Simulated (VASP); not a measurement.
# KZnCl3 (Pm-3m) in VASP: notebook

The runs below take KZnCl3 through single point, with PBE, r2SCAN.

Program: VASP 6.6.1. These are calculated values, not measurements. Logs are shortened: lines on timing, memory, paths and dates and some standing lists are left out, and cuts for length are marked.

## (1) The cell of the first run

It takes space group Pm-3m (No. 221, cubic). The conventional cell has a = 4.900 Å, b = 4.900 Å, c = 4.900 Å, α = 90.00°, β = 90.00°, γ = 90.00°. Within 4.6 Å of K (site symmetry m-3m) lie 12 Cl at 3.46 Å and 8 Zn at 4.24 Å. Within 3.2 Å of Zn (site symmetry m-3m) lie 6 Cl at 2.45 Å. Within 3.2 Å of Cl (site symmetry 4/mmm) lie 2 Zn at 2.45 Å.

## (2) Single point, PBE

The input, INCAR:

```
  PREC = Accurate
  ENCUT = 500
  EDIFF = 1E-6
  ISMEAR = 0
  SIGMA = 0.01
  LREAL = F
  LASPH = T
  NELM = 120
  ALGO = Normal
  ISIF = 2
  LWAVE = F
  LCHARG = F
  GGA = PE
  NBANDS = 29
  GGA_COMPAT = F
```

The input, KPOINTS:

```
regular mesh
0
Gamma
  6 6 6
```

The input, POSCAR:

```
KZnCl3
1.0
    4.9001150807      0.0000000000      0.0000000000
    0.0000000000      4.9001150807      0.0000000000
    0.0000000000      0.0000000000      4.9001150807
K Zn Cl
1 1 3
Direct
    0.0000000000      0.0000000000      0.0000000000
    0.5000000000      0.5000000000      0.5000000000
    0.5000000000      0.5000000000      0.0000000000
    0.5000000000      0.0000000000      0.5000000000
    0.0000000000      0.5000000000      0.5000000000
```

Potentials or basis: VASP PAW PBE potentials, release 64 (K_sv, Zn, Cl).

The run is started by

```console
> cat potpaw_PBE.64/K_sv/POTCAR potpaw_PBE.64/Zn/POTCAR potpaw_PBE.64/Cl/POTCAR > POTCAR
> mpirun -np 1 vasp_std > vasp.out
```

OUTCAR:

```text
PREC = Accurate
   ENCUT = 500
   EDIFF = 1E-6
   ISMEAR = 0
   LREAL = F
   LASPH = T
   NELM = 120
   ISIF = 2
   GGA = PE

 ion  position               nearest neighbor table
   1  0.000  0.000  0.000-
   2  0.500  0.500  0.500-   3 2.45   4 2.45   5 2.45   3 2.45   4 2.45   5 2.45
   3  0.500  0.500  0.000-   2 2.45   2 2.45
   4  0.500  0.000  0.500-   2 2.45   2 2.45
   5  0.000  0.500  0.500-   2 2.45   2 2.45

  LATTYP: Found a simple cubic cell.
 ALAT       =     4.9001150807

  Lattice vectors:

 A1 = (   4.9001150807,   0.0000000000,   0.0000000000)
 A2 = (   0.0000000000,   4.9001150807,   0.0000000000)
 A3 = (   0.0000000000,   0.0000000000,   4.9001150807)

Analysis of symmetry for initial positions (statically):
=====================================================================
 Subroutine PRICEL returns:
 Original cell was already a primitive cell.

 Routine SETGRP: Setting up the symmetry group for a
 simple cubic supercell.

 Subroutine GETGRP returns: Found 48 space group operations
 (whereof 48 operations were pure point group operations)
 out of a pool of 48 trial point group operations.

The static configuration has the point symmetry O_h .

Analysis of symmetry for dynamics (positions and initial velocities):
=====================================================================
 Subroutine PRICEL returns:
 Original cell was already a primitive cell.

 Routine SETGRP: Setting up the symmetry group for a
 simple cubic supercell.

 Subroutine GETGRP returns: Found 48 space group operations
 (whereof 48 operations were pure point group operations)
 out of a pool of 48 trial point group operations.

The dynamic configuration has the point symmetry O_h .

 Subroutine INISYM returns: Found 48 space group operations
 (whereof 48 operations are pure point group operations),
 and found     1 'primitive' translations

----------------------------------------------------------------------------------------

                                     Primitive cell

  volume of cell :     117.6573

  direct lattice vectors                    reciprocal lattice vectors
     4.900115081  0.000000000  0.000000000     0.204076840  0.000000000  0.000000000
     0.000000000  4.900115081  0.000000000     0.000000000  0.204076840  0.000000000
     0.000000000  0.000000000  4.900115081     0.000000000  0.000000000  0.204076840

  length of vectors
     4.900115081  4.900115081  4.900115081     0.204076840  0.204076840  0.204076840

  position of ions in fractional coordinates (direct lattice)
     0.000000000  0.000000000  0.000000000
     0.500000000  0.500000000  0.500000000
     0.500000000  0.500000000  0.000000000
     0.500000000  0.000000000  0.500000000
     0.000000000  0.500000000  0.500000000

  ion indices of the primitive-cell ions
   primitive index   ion index
                 1           1
                 2           2
                 3           3
                 4           4
                 5           5

----------------------------------------------------------------------------------------

 KPOINTS: regular mesh

Automatic generation of k-mesh.
 Grid dimensions read from file:
 generate k-points for:    6    6    6

 Generating k-lattice:

  Cartesian coordinates                     Fractional coordinates (reciprocal lattice)
     0.034012807  0.000000000  0.000000000     0.166666667  0.000000000  0.000000000
     0.000000000  0.034012807  0.000000000     0.000000000  0.166666667  0.000000000
     0.000000000  0.000000000  0.034012807     0.000000000  0.000000000  0.166666667

  Length of vectors
     0.034012807  0.034012807  0.034012807

  Shift w.r.t. Gamma in fractional coordinates (k-lattice)
     0.000000000  0.000000000  0.000000000

 Subroutine IBZKPT returns following result:
 ===========================================

 Found     20 irreducible k-points:

 Following reciprocal coordinates:
            Coordinates               Weight
  0.000000  0.000000  0.000000      1.000000
  0.166667  0.000000  0.000000      6.000000
  0.333333  0.000000  0.000000      6.000000
  0.500000  0.000000  0.000000      3.000000
  0.166667  0.166667  0.000000     12.000000
  0.333333  0.166667  0.000000     24.000000
[... 12 lines left out ...]
  0.500000  0.500000  0.333333      6.000000
  0.500000  0.500000  0.500000      1.000000
   k-points           NKPTS =     20   k-points in BZ     NKDIM =     20   number of bands    NBANDS=     29
   number of dos      NEDOS =    301   number of ions     NIONS =      5
   total plane-waves  NPLWV =  46656
   dimension x,y,z NGX =    36 NGY =   36 NGZ =   36
   dimension x,y,z NGXF=    72 NGYF=   72 NGZF=   72
   ions per type =               1   1   3
   NGX,Y,Z   is equivalent  to a cutoff of  12.21, 12.21, 12.21 a.u.
   NGXF,Y,Z  is equivalent  to a cutoff of  24.43, 24.43, 24.43 a.u.
 SYSTEM =  unknown system
   PREC   = accura    normal or accurate (medium, high low for compatibility)
   ISTART =      0    job   : 0-new  1-cont  2-samecut
   ICHARG =      2    charge: 1-file 2-atom 10-const
   ISPIN  =      1    spin polarized calculation?
   LNONCOLLINEAR =      F non collinear calculations
   LSORBIT =      F    spin-orbit coupling
   LASPH  =      T    aspherical Exc in radial PAW
   ENCUT  =  500.0 eV  36.75 Ry    6.06 a.u.   8.93  8.93  8.93*2*pi/ulx,y,z
   NELM   =    120;   NELMIN=  2; NELMDL= -5     # of ELM steps
   EDIFF  = 0.1E-05   stopping-criterion for ELM
   LREAL  =      F    real-space projection
   EDIFFG = 0.1E-04   stopping-criterion for IOM
   NSW    =      0    number of steps for IOM
   IBRION =     -1    ionic relax: 0-MD 1-quasi-New 2-CG
   NFREE  =      0    steps in history (QN), initial steepest desc. (CG)
   ISIF   =      2    stress and relaxation
   ISYM   =      2    0-nonsym 1-usesym 2-fastsym
   POTIM  = 0.5000    time-step for ionic-motion
   TEBEG  =    0.0;   TEEND  =   0.0 temperature during run
   PSTRESS=    0.0 pullay stress
   NELECT =      42.0000    total number of electrons
   NUPDOWN=      -1.0000    fix difference up-down
   EMIN   =  10.00;   EMAX   =-10.00  energy-range for DOS
   EFERMI =   0.00;   METHOD = LEGACY
   ISMEAR =     0;   SIGMA  =   0.01  broadening in eV -4-tet -1-fermi 0-gaus
   EFERMI_NEDOS =   21; number of points for ismear=-14 and -15
   IALGO  =     38    algorithm
   IMIX   =      4    mixing-type and parameters
     AMIX     =   0.40;   BMIX     =  1.00
     AMIX_MAG =   1.60;   BMIX_MAG =  1.00
  volume/ion in A,a.u.               =      23.53       158.80
  Fermi-wavevector in a.u.,A,eV,Ry     =   1.161319  2.194575 18.349668  1.348663
  Thomas-Fermi vector in A             =   2.297893
   LORBIT       =      0    0 simple, 1 ext, 2 COOP (PROOUT), +10 PAW based schemes
   GGA     = PE    functional components
   LHFCALC =     F    Hartree Fock is set to
   AEXX    =    0.0000 exact exchange contribution
   IVDW    =     0    specifies the selected vdW correction
   LEPSILON=     F    determine dielectric tensor
   LRPA    =     F    only Hartree local field effects (RPA)
 non-spin polarized calculation
 Gauss-broadening in eV      SIGMA  =   0.01
  energy-cutoff  :      500.00
  volume of cell :      117.66
 maximum number of plane-waves:      3016
 NGX is ok and might be reduce to    36

 number of electron      42.0000012 magnetization

 Free energy of the ion-electron system (eV)
  ---------------------------------------------------
  ext. energy  EPLUGINS =         0.00000000
  ---------------------------------------------------
  free energy    TOTEN  =       -14.64167529 eV

  energy without entropy =      -14.64167529  energy(sigma->0) =      -14.64167529

 E-fermi :   0.1383     XC(G=0):  -8.7710

 val. band max:        0.0889576234   @ k =   0.5000   0.5000   0.5000
 cond. band min:       1.7046941079   @ k =   0.0000   0.0000   0.0000
 fundamental gap:      1.6157364845
 Fermi energy:         0.1382852204

 k-point     1 :       0.0000    0.0000    0.0000
  band No.  band energies     occupation
      1     -27.7725      2.00000
      2     -13.9223      2.00000
      3     -12.9056      2.00000
      4     -12.9056      2.00000
      5     -11.2549      2.00000
      6     -11.2549      2.00000
[... 21 lines left out ...]
     28       8.0839      0.00000
     29      11.4924      0.00000

 k-point     2 :       0.1667    0.0000    0.0000
  band No.  band energies     occupation
      1     -27.7723      2.00000
      2     -13.8713      2.00000
      3     -12.9616      2.00000
      4     -12.9030      2.00000
      5     -11.2534      2.00000
      6     -11.2534      2.00000
[... 21 lines left out ...]
     28       8.3706      0.00000
     29      11.1015      0.00000

 k-point     3 :       0.3333    0.0000    0.0000
  band No.  band energies     occupation
      1     -27.7718      2.00000
      2     -13.7467      2.00000
      3     -13.0937      2.00000
      4     -12.8980      2.00000
      5     -11.2502      2.00000
      6     -11.2502      2.00000
[... 21 lines left out ...]
     28       9.1488      0.00000
     29       9.9641      0.00000

 k-point     4 :       0.5000    0.0000    0.0000
  band No.  band energies     occupation
      1     -27.7716      2.00000
      2     -13.6615      2.00000
      3     -13.1814      2.00000
      4     -12.8954      2.00000
      5     -11.2486      2.00000
      6     -11.2486      2.00000
[... 469 lines left out ...]
     28       9.7230      0.00000
     29       9.7874      0.00000

 k-point    19 :       0.5000    0.5000    0.3333
  band No.  band energies     occupation
      1     -27.7701      2.00000
      2     -13.1848      2.00000
      3     -13.1650      2.00000
      4     -13.1650      2.00000
      5     -11.2708      2.00000
      6     -11.2661      2.00000
[... 21 lines left out ...]
     28       9.3173      0.00000
     29      10.0046      0.00000

 k-point    20 :       0.5000    0.5000    0.5000
  band No.  band energies     occupation
      1     -27.7699      2.00000
      2     -13.1534      2.00000
      3     -13.1534      2.00000
      4     -13.1534      2.00000
      5     -11.2800      2.00000
      6     -11.2800      2.00000
[... 21 lines left out ...]
     28       9.2897      0.00000
     29       9.2897      0.00000

------------------------ aborting loop because EDIFF is reached ----------------------------------------

  FORCE on cell =-STRESS in cart. coord.  units (eV):
  Direction    XX          YY          ZZ          XY          YZ          ZX
  --------------------------------------------------------------------------------------
  -------------------------------------------------------------------------------------
  Total        1.2066000      1.2066000      1.2066000     -0.0000000     -0.0000000      0.0000000
  in kB       16.4306625     16.4306625     16.4306625     -0.0000000     -0.0000000      0.0000000
  external PRESSURE =      16.4306625 kB  Pullay stress =       0.0000000 kB

 VOLUME and BASIS-vectors are now :
 -----------------------------------------------------------------------------
  energy-cutoff  :      500.00
  volume of cell :      117.66
      direct lattice vectors                 reciprocal lattice vectors
     4.900115081  0.000000000  0.000000000     0.204076840  0.000000000  0.000000000
     0.000000000  4.900115081  0.000000000     0.000000000  0.204076840  0.000000000
     0.000000000  0.000000000  4.900115081     0.000000000  0.000000000  0.204076840

 POSITION                                       TOTAL-FORCE (eV/Angst)
 -----------------------------------------------------------------------------------
      0.00000      0.00000      0.00000         0.000000      0.000000      0.000000
      2.45006      2.45006      2.45006         0.000000      0.000000      0.000000
      2.45006      2.45006      0.00000         0.000000      0.000000      0.000000
      2.45006      0.00000      2.45006         0.000000      0.000000      0.000000
      0.00000      2.45006      2.45006         0.000000      0.000000      0.000000
 -----------------------------------------------------------------------------------
    total drift:                                0.000000      0.000000      0.000000

  FREE ENERGIE OF THE ION-ELECTRON SYSTEM (eV)
  ---------------------------------------------------
  free  energy   TOTEN  =       -14.6416752869 eV

  energy  without entropy=      -14.6416752869  energy(sigma->0) =      -14.64167529
```

Run time: 47 s. Hardware: 1 thread of Intel Xeon 8481C, shared host; peak memory 0.23 GiB.

What came out:

* Free energy: -14.6417 eV
* Pressure: 1.6 GPa
* Band gap on the k mesh: 1.62 eV (least direct gap 2.12 eV)

A k mesh can miss the band edges.

## (3) Single point, r2SCAN

POSCAR is that of step 2.

The input, INCAR.step1:

```
SYSTEM = KZnCl3
PREC     = Accurate       ! precision mode
ENCUT    = 550            ! plane-wave cutoff, eV
ISMEAR   = 0              ! smearing method
SIGMA    = 0.01           ! smearing width, eV
LREAL    = .False.        ! projectors in reciprocal space
LASPH    = .True.         ! aspherical terms in the spheres
NELM     = 120            ! most SCF steps
NBANDS   = 29             ! bands
GGA      = PE             ! functional
ALGO     = Normal         ! electronic algorithm
EDIFF    = 1E-5           ! SCF threshold, eV
LWAVE    = .True.         ! write WAVECAR
LCHARG   = .False.        ! write CHGCAR
GGA_COMPAT= .False.
```

The input, INCAR.step2:

```
SYSTEM = KZnCl3
PREC     = Accurate       ! precision mode
ENCUT    = 550            ! plane-wave cutoff, eV
EDIFF    = 1E-6           ! SCF threshold, eV
ISMEAR   = 0              ! smearing method
SIGMA    = 0.01           ! smearing width, eV
LREAL    = .False.        ! projectors in reciprocal space
LASPH    = .True.         ! aspherical terms in the spheres
NELM     = 120            ! most SCF steps
ALGO     = Normal         ! electronic algorithm
ISIF     = 2              ! what is computed and relaxed
LWAVE    = .False.        ! write WAVECAR
LCHARG   = .False.        ! write CHGCAR
METAGGA  = R2SCAN         ! meta-GGA
LMIXTAU  = .True.       
NBANDS   = 29             ! bands
ISTART   = 1            
GGA_COMPAT= .False.
```

The input, KPOINTS:

```
regular mesh
0
Gamma
  4 4 4
  0 0 0
```

Potentials or basis: VASP PAW PBE potentials, release 64 (K_sv, Zn, Cl).

The run is started by

```console
> cat potpaw_PBE.64/K_sv/POTCAR potpaw_PBE.64/Zn/POTCAR potpaw_PBE.64/Cl/POTCAR > POTCAR
> cp INCAR.step1 INCAR
> mpirun -np 1 vasp_std > vasp.out
> cp INCAR.step2 INCAR
> mpirun -np 1 vasp_std > vasp.out
```

Wall time 84 s (1 thread of Intel Xeon 8481C, shared host); peak memory 0.28 GiB.

Results (log left out):

```yaml
Free_energy: -41.4084 eV
Pressure: 0.1 GPa
Band_gap_on_the_k_mesh: 2.27 eV (least direct gap 2.79 eV)
```

Levels at points of the mesh, in eV from the valence-band top:
| k point | band 19 | band 20 | band 21 | band 22 | band 23 | band 24 |
| --- | --- | --- | --- | --- | --- | --- |
| (0.00, 0.00, 0.00) | -0.52 | -0.52 | -0.52 | 2.27 | 6.28 | 7.65 |
| (0.50, 0.00, 0.00) | -1.09 | -0.69 | -0.69 | 5.19 | 8.20 | 8.42 |
| (0.50, 0.50, 0.00) | -1.14 | -0.05 | -0.02 | 7.24 | 8.30 | 8.30 |
| (0.50, 0.50, 0.50) | 0.00 | 0.00 | 0.00 | 7.15 | 7.15 | 7.15 |

Caveat: the PAW data sets were made with another functional, which shifts forces and pressure a little. A k mesh can miss the band edges.
